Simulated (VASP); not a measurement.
Write the native input for VASP 6.6.1 that does the following.

```yaml
Task: single point
Functional: PBEsol
Potentials_or_basis: VASP PAW PBE potentials, release 64 (Ga_d, P)
Cutoff: 520 eV
k_mesh: 10 × 10 × 10
Occupations: gaussian, width 0.05 eV
Spin: no spin polarisation
Dipole_correction: no
Further_INCAR_settings: ALGO = Normal; EDIFF = 1e-07; NBANDS = 16
```

The structure of GaP lies in POSCAR:

```
GaP
1.0
    0.0000000000      2.7192436765      2.7192436765
    2.7192436765      0.0000000000      2.7192436765
    2.7192436765      2.7192436765      0.0000000000
Ga P
1 1
Direct
    0.0000000000      0.0000000000      0.0000000000
    0.7352900274      0.7647099726      0.7647099726
```

This cell differs from its parent crystal: atom 2 (P) moved 0.08 Å along x.

The input as run:

INCAR

```
PREC     = Accurate       # precision mode
ENCUT    = 520            # plane-wave cutoff, eV
EDIFF    = 1E-7           # SCF threshold, eV
ISMEAR   = 0              # smearing method
SIGMA    = 0.05           # smearing width, eV
LREAL    = False          # projectors in reciprocal space
LASPH    = True           # aspherical terms in the spheres
NELM     = 80             # most SCF steps
ALGO     = Normal         # electronic algorithm
ISIF     = 2              # what is computed and relaxed
LWAVE    = False          # write WAVECAR
LCHARG   = True           # write CHGCAR
GGA      = PS             # functional
LELF     = True           # ELF
LVHAR    = True         
NBANDS   = 16             # bands
```

KPOINTS

```
Automatic mesh
0
Gamma
  10 10 10
```

Potentials or basis: VASP PAW PBE potentials, release 64 (Ga_d, P).

Run with:

```console
$ cat potpaw_PBE.64/Ga_d/POTCAR potpaw_PBE.64/P/POTCAR > POTCAR
$ mpirun -np 1 vasp_std > vasp.out
```

Results of the run:

```json
{
  "Pressure": "0.2 GPa",
  "Largest force": "0.793 eV/Å",
  "Band gap on the k mesh": "1.15 eV (least direct gap 1.58 eV)"
}
```

Caveat: the cell differs from its parent crystal (atom 2 (P) moved 0.08 Å along x); the PAW data sets were made with another functional, which shifts forces and pressure a little.

Wall time 67 s on 1 thread of AMD EPYC 9R45 96-Core Processor (Zen 5) (shared host), peak memory 0.22 GiB.
